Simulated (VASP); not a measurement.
# ZrPd2Se5 (P-3m1) in VASP: single point with PBE

Aim: the single point of ZrPd2Se5 with PBE.

Program: VASP 6.6.1. These are calculated values, not measurements. Logs are shortened: lines on timing, memory, paths and dates and some standing lists are left out, and cuts for length are marked.

**1. The cell of the first run**

The structure is trigonal, space group P-3m1 (No. 164). Conventional cell: a = 3.765 Å, b = 3.765 Å, c = 15.749 Å, α = 90.00°, β = 90.00°, γ = 120.00°. Zr (site symmetry -3m) has 6 Se at 2.70 Å within 3.6 Å. Within 3.3 Å of Pd (site symmetry 3m) lie 6 Se at 2.49 to 2.72 Å. Se (site symmetry 3m) has 3 Pd at 2.49 Å within 3.3 Å. Se (site symmetry -3m) has 6 Pd at 2.72 Å and 6 Se at 3.59 Å within 3.6 Å. Se (site symmetry 3m) has 3 Zr at 2.70 Å within 3.6 Å.

**2. Single point, PBE**

POSCAR

```
ZrPd2Se5
1.0
    3.7650335045      0.0000000000      0.0000000000
   -1.8825167523      3.2606146610      0.0000000000
    0.0000000000      0.0000000000     15.7487837041
Zr Pd Se
1 2 5
Direct
    0.0000000000      0.0000000000      0.0000000000
    0.3333333333      0.6666666667      0.3959477091
    0.6666666667      0.3333333333      0.6040522909
    0.6666666667      0.3333333333      0.3188063346
    0.3333333333      0.6666666667      0.6811936654
    0.0000000000      0.0000000000      0.5000000000
    0.3333333333      0.6666666667      0.1016009134
    0.6666666667      0.3333333333      0.8983990866
```

INCAR.step1

```
SYSTEM = ZrPd2Se5
ALGO = Normal
EDIFF = 1E-6
ENCUT = 400
GGA = PE
GGA_COMPAT = .False.
ISIF = 2
ISMEAR = 0
LASPH = .True.
LCHARG = .True.
LMAXMIX = 4
LORBIT = 11
LREAL = .False.
LWAVE = .False.
NBANDS = 41
NEDOS = 2001
NELM = 120
PREC = Accurate
SIGMA = 0.1
```

KPOINTS.step1

```
k-points
0
Gamma
  12 12 2
  0 0 0
```

INCAR.step2

```
SYSTEM = ZrPd2Se5
ALGO = Normal
EDIFF = 1E-6
ENCUT = 400
GGA = PE
GGA_COMPAT = .False.
ICHARG = 11
ISIF = 2
ISMEAR = -5
LASPH = .True.
LCHARG = .False.
LMAXMIX = 4
LORBIT = 11
LREAL = .False.
LWAVE = .False.
NBANDS = 41
NEDOS = 1001
NELM = 120
PREC = Accurate
SIGMA = 0.1
```

KPOINTS.step2

```
k-points
0
Gamma
  18 18 3
  0 0 0
```

Potentials or basis: VASP PAW PBE potentials, release 64 (Zr_sv, Pd, Se).

Run with:

```sh
cat potpaw_PBE.64/Zr_sv/POTCAR potpaw_PBE.64/Pd/POTCAR potpaw_PBE.64/Se/POTCAR > POTCAR
cp INCAR.step1 INCAR
cp KPOINTS.step1 KPOINTS
mpirun -np 1 vasp_std > vasp.out
cp INCAR.step2 INCAR
cp KPOINTS.step2 KPOINTS
mpirun -np 1 vasp_std > vasp.out
```

OUTCAR:

```text
SYSTEM = ZrPd2Se5
   EDIFF = 1E-6
   ENCUT = 400
   GGA = PE
   ICHARG = 11
   ISIF = 2
   ISMEAR = -5
   LASPH = .True.
   LORBIT = 11
   LREAL = .False.
   NELM = 120
   PREC = Accurate

 ion  position               nearest neighbor table
   1  0.000  0.000  0.000-   7 2.70   8 2.70   8 2.70   7 2.70   8 2.70   7 2.70
   2  0.333  0.667  0.396-   4 2.49   4 2.49   4 2.49   6 2.72   6 2.72   6 2.72
   3  0.667  0.333  0.604-   5 2.49   5 2.49   5 2.49   6 2.72   6 2.72   6 2.72
   4  0.667  0.333  0.319-   2 2.49   2 2.49   2 2.49
   5  0.333  0.667  0.681-   3 2.49   3 2.49   3 2.49
   6  0.000  0.000  0.500-   2 2.72   3 2.72   3 2.72   2 2.72   3 2.72   2 2.72
   7  0.333  0.667  0.102-   1 2.70   1 2.70   1 2.70
   8  0.667  0.333  0.898-   1 2.70   1 2.70   1 2.70

  LATTYP: Found a hexagonal cell.
 ALAT       =     3.7650335045
 C/A-ratio  =     4.1829066555

  Lattice vectors:

 A1 = (   3.7650335045,   0.0000000000,   0.0000000000)
 A2 = (  -1.8825167523,   3.2606146610,   0.0000000000)
 A3 = (   0.0000000000,   0.0000000000,  15.7487837041)

Analysis of symmetry for initial positions (statically):
=====================================================================
 Subroutine PRICEL returns:
 Original cell was already a primitive cell.

 Routine SETGRP: Setting up the symmetry group for a
 hexagonal supercell.

 Subroutine GETGRP returns: Found 12 space group operations
 (whereof 12 operations were pure point group operations)
 out of a pool of 24 trial point group operations.

The static configuration has the point symmetry D_3d.

Analysis of symmetry for dynamics (positions and initial velocities):
=====================================================================
 Subroutine PRICEL returns:
 Original cell was already a primitive cell.

 Routine SETGRP: Setting up the symmetry group for a
 hexagonal supercell.

 Subroutine GETGRP returns: Found 12 space group operations
 (whereof 12 operations were pure point group operations)
 out of a pool of 24 trial point group operations.

The dynamic configuration has the point symmetry D_3d.

 Subroutine INISYM returns: Found 12 space group operations
 (whereof 12 operations are pure point group operations),
 and found     1 'primitive' translations

----------------------------------------------------------------------------------------

                                     Primitive cell

  volume of cell :     193.3372

  direct lattice vectors                    reciprocal lattice vectors
     3.765033504  0.000000000  0.000000000     0.265601886  0.153345320  0.000000000
    -1.882516752  3.260614661  0.000000000     0.000000000  0.306690641  0.000000000
     0.000000000  0.000000000 15.748783704     0.000000000  0.000000000  0.063496967

  length of vectors
     3.765033504  3.765033505 15.748783704     0.306690641  0.306690641  0.063496967

  position of ions in fractional coordinates (direct lattice)
     0.000000000  0.000000000  0.000000000
     0.333333333  0.666666667  0.395947709
     0.666666667  0.333333333  0.604052291
     0.666666667  0.333333333  0.318806335
     0.333333333  0.666666667  0.681193665
     0.000000000  0.000000000  0.500000000
     0.333333333  0.666666667  0.101600913
     0.666666667  0.333333333  0.898399087

  ion indices of the primitive-cell ions
   primitive index   ion index
                 1           1
                 2           2
                 3           3
                 4           4
                 5           5
                 6           6
                 7           7
                 8           8

----------------------------------------------------------------------------------------

 KPOINTS: k-points

Automatic generation of k-mesh.
 Grid dimensions read from file:
 generate k-points for:   18   18    3

 Generating k-lattice:

  Cartesian coordinates                     Fractional coordinates (reciprocal lattice)
     0.014755660  0.008519184  0.000000000     0.055555556  0.000000000  0.000000000
     0.000000000  0.017038369  0.000000000     0.000000000  0.055555556  0.000000000
     0.000000000  0.000000000  0.021165656     0.000000000  0.000000000  0.333333333

  Length of vectors
     0.017038369  0.017038369  0.021165656

  Shift w.r.t. Gamma in fractional coordinates (k-lattice)
     0.000000000  0.000000000  0.000000000

 TETIRR: Found   1374 inequivalent tetrahedra from     5832

 Subroutine IBZKPT returns following result:
 ===========================================

 Found    101 irreducible k-points:

 Following reciprocal coordinates:
            Coordinates               Weight
  0.000000  0.000000  0.000000      1.000000
  0.055556  0.000000  0.000000      6.000000
  0.111111  0.000000  0.000000      6.000000
  0.166667 -0.000000  0.000000      6.000000
  0.222222 -0.000000  0.000000      6.000000
  0.277778 -0.000000  0.000000      6.000000
[... 16 lines left out ...]
  0.333333  0.111111  0.000000     12.000000
  0.388889  0.111111  0.000000     12.000000
 [... further k-points ...]
   k-points           NKPTS =    101   k-points in BZ     NKDIM =    101   number of bands    NBANDS=     41
   number of dos      NEDOS =   1001   number of ions     NIONS =      8
   total plane-waves  NPLWV =  84672
   dimension x,y,z NGX =    28 NGY =   28 NGZ =  108
   dimension x,y,z NGXF=    56 NGYF=   56 NGZF=  216
   ions per type =               1   2   5
   NGX,Y,Z   is equivalent  to a cutoff of  12.36, 12.36, 11.40 a.u.
   NGXF,Y,Z  is equivalent  to a cutoff of  24.73, 24.73, 22.80 a.u.
 SYSTEM =  ZrPd2Se5
   PREC   = accura    normal or accurate (medium, high low for compatibility)
   ISTART =      0    job   : 0-new  1-cont  2-samecut
   ICHARG =     11    charge: 1-file 2-atom 10-const
   ISPIN  =      1    spin polarized calculation?
   LNONCOLLINEAR =      F non collinear calculations
   LSORBIT =      F    spin-orbit coupling
   LASPH  =      T    aspherical Exc in radial PAW
   ENCUT  =  400.0 eV  29.40 Ry    5.42 a.u.   6.14  6.14 25.68*2*pi/ulx,y,z
   NELM   =    120;   NELMIN=  2; NELMDL=  0     # of ELM steps
   EDIFF  = 0.1E-05   stopping-criterion for ELM
   LREAL  =      F    real-space projection
   EDIFFG = 0.1E-04   stopping-criterion for IOM
   NSW    =      0    number of steps for IOM
   IBRION =     -1    ionic relax: 0-MD 1-quasi-New 2-CG
   NFREE  =      0    steps in history (QN), initial steepest desc. (CG)
   ISIF   =      2    stress and relaxation
   ISYM   =      2    0-nonsym 1-usesym 2-fastsym
   POTIM  = 0.5000    time-step for ionic-motion
   TEBEG  =    0.0;   TEEND  =   0.0 temperature during run
   PSTRESS=    0.0 pullay stress
   NELECT =      62.0000    total number of electrons
   NUPDOWN=      -1.0000    fix difference up-down
   EMIN   =  10.00;   EMAX   =-10.00  energy-range for DOS
   EFERMI =   0.00;   METHOD = LEGACY
   ISMEAR =    -5;   SIGMA  =   0.10  broadening in eV -4-tet -1-fermi 0-gaus
   EFERMI_NEDOS =   21; number of points for ismear=-14 and -15
   IALGO  =     38    algorithm
   IMIX   =      4    mixing-type and parameters
     AMIX     =   0.40;   BMIX     =  1.00
     AMIX_MAG =   1.60;   BMIX_MAG =  1.00
  volume/ion in A,a.u.               =      24.17       163.09
  Fermi-wavevector in a.u.,A,eV,Ry     =   1.120556  2.117544 17.084101  1.255646
  Thomas-Fermi vector in A             =   2.257203
   LORBIT       =     11    0 simple, 1 ext, 2 COOP (PROOUT), +10 PAW based schemes
   GGA     = PE    functional components
   LHFCALC =     F    Hartree Fock is set to
   AEXX    =    0.0000 exact exchange contribution
   IVDW    =     0    specifies the selected vdW correction
   LEPSILON=     F    determine dielectric tensor
   LRPA    =     F    only Hartree local field effects (RPA)
 non-spin polarized calculation
 Fermi weights with tetrahedron method with Bloechl corrections
  energy-cutoff  :      400.00
  volume of cell :      193.34
 maximum number of plane-waves:      3538
 NGX is ok and might be reduce to    28

 number of electron      61.9999992 magnetization

 Free energy of the ion-electron system (eV)
  ---------------------------------------------------
  ext. energy  EPLUGINS =         0.00000000
  ---------------------------------------------------
  free energy    TOTEN  =       -41.39711386 eV

  energy without entropy =      -41.39711386  energy(sigma->0) =      -41.39711386

 E-fermi :   4.2445     XC(G=0):  -9.6318

 val. band max:        4.2404946457   @ k =   0.2222   0.0556   0.0000
 cond. band min:       4.2402446289   @ k =   0.1667   0.1111   0.0000
 fundamental gap:     -0.0002500168
 Fermi energy:         4.2444845601

 k-point     1 :       0.0000    0.0000    0.0000
  band No.  band energies     occupation
      1     -45.3633      2.00000
      2     -23.4051      2.00000
      3     -23.2956      2.00000
      4     -23.2955      2.00000
      5      -9.7517      2.00000
      6      -9.0988      2.00000
[... 33 lines left out ...]
     40       8.5030      0.00000
     41       9.0360      0.00000

 k-point     2 :       0.0556    0.0000    0.0000
  band No.  band energies     occupation
      1     -45.3630      2.00000
      2     -23.4037      2.00000
      3     -23.3015      2.00000
      4     -23.2968      2.00000
      5      -9.7249      2.00000
      6      -9.0810      2.00000
[... 957 lines left out ...]
     40       9.0412      0.00000
     41      10.2416      0.00000

 k-point    24 :       0.3889    0.1111    0.0000
  band No.  band energies     occupation
      1     -45.3502      2.00000
      2     -23.4756      2.00000
      3     -23.3588      2.00000
      4     -23.3503      2.00000
      5      -8.5867      2.00000
      6      -8.4573      2.00000
[... 33 lines left out ...]
     40       9.2707      0.00000
     41      10.0943      0.00000

 [... further k-points ...]
[... 5 lines left out ...]
  --------------------------------------------------------------------------------------
  -------------------------------------------------------------------------------------
  Total       -0.1358826     -0.1358826     -0.1529341      0.0000000      0.0000000      0.0000000
  in kB       -1.1260536     -1.1260536     -1.2673587      0.0000000      0.0000000      0.0000000
  external PRESSURE =      -1.1731553 kB  Pullay stress =       0.0000000 kB

 VOLUME and BASIS-vectors are now :
 -----------------------------------------------------------------------------
  energy-cutoff  :      400.00
  volume of cell :      193.34
      direct lattice vectors                 reciprocal lattice vectors
     3.765033504  0.000000000  0.000000000     0.265601886  0.153345320  0.000000000
    -1.882516752  3.260614661  0.000000000     0.000000000  0.306690641  0.000000000
     0.000000000  0.000000000 15.748783704     0.000000000  0.000000000  0.063496967

 POSITION                                       TOTAL-FORCE (eV/Angst)
 -----------------------------------------------------------------------------------
      0.00000      0.00000      0.00000         0.000000      0.000000     -0.000000
     -0.00000      2.17374      6.23569        -0.000000     -0.000000      0.021060
      1.88252      1.08687      9.51309        -0.000000      0.000000     -0.021060
      1.88252      1.08687      5.02081         0.000000      0.000000     -0.008920
     -0.00000      2.17374     10.72797        -0.000000     -0.000000      0.008920
      0.00000      0.00000      7.87439         0.000000      0.000000     -0.000000
     -0.00000      2.17374      1.60009        -0.000000      0.000000      0.012707
      1.88252      1.08687     14.14869         0.000000      0.000000     -0.012707
 -----------------------------------------------------------------------------------
    total drift:                               -0.000000     -0.000000     -0.000000

  FREE ENERGIE OF THE ION-ELECTRON SYSTEM (eV)
  ---------------------------------------------------
  free  energy   TOTEN  =       -41.3971138615 eV

  energy  without entropy=      -41.3971138615  energy(sigma->0) =      -41.39711386

 total charge

# of ion       s       p       d       tot
------------------------------------------
    1        2.168   6.007   1.458   9.634
    2        0.456   0.486   8.454   9.397
    3        0.456   0.486   8.454   9.397
    4        1.483   2.206   0.051   3.740
    5        1.483   2.206   0.051   3.740
    6        1.496   2.205   0.047   3.748
    7        1.464   2.393   0.028   3.884
    8        1.464   2.393   0.028   3.884
--------------------------------------------------
tot         10.471  18.382  18.571  47.423
```

Wall time 19 min (1 thread of AMD EPYC 9755, shared host); peak memory 0.57 GiB.

What came out:

```
Valence electrons inside the program's atomic spheres : Zr 9.63; Pd 9.40; Se 3.74, 3.75, 3.88 (each value once)
```

Levels at points of the mesh, in eV from the Fermi level:
| k point | band 28 | band 29 | band 30 | band 31 | band 32 | band 33 | band 34 | band 35 |
| --- | --- | --- | --- | --- | --- | --- | --- | --- |
| (0.00, 0.00, 0.00) | -0.18 | -0.18 | -0.02 | 0.95 | 0.95 | 1.16 | 1.16 | 1.51 |
| (0.50, 0.00, 0.00) | -1.76 | -1.46 | -1.23 | -0.66 | 0.02 | 0.24 | 1.73 | 1.90 |

Caveat: this functional lacks dispersion, which binds layers or chains, so the pressure and a relaxed spacing across them are unreliable.
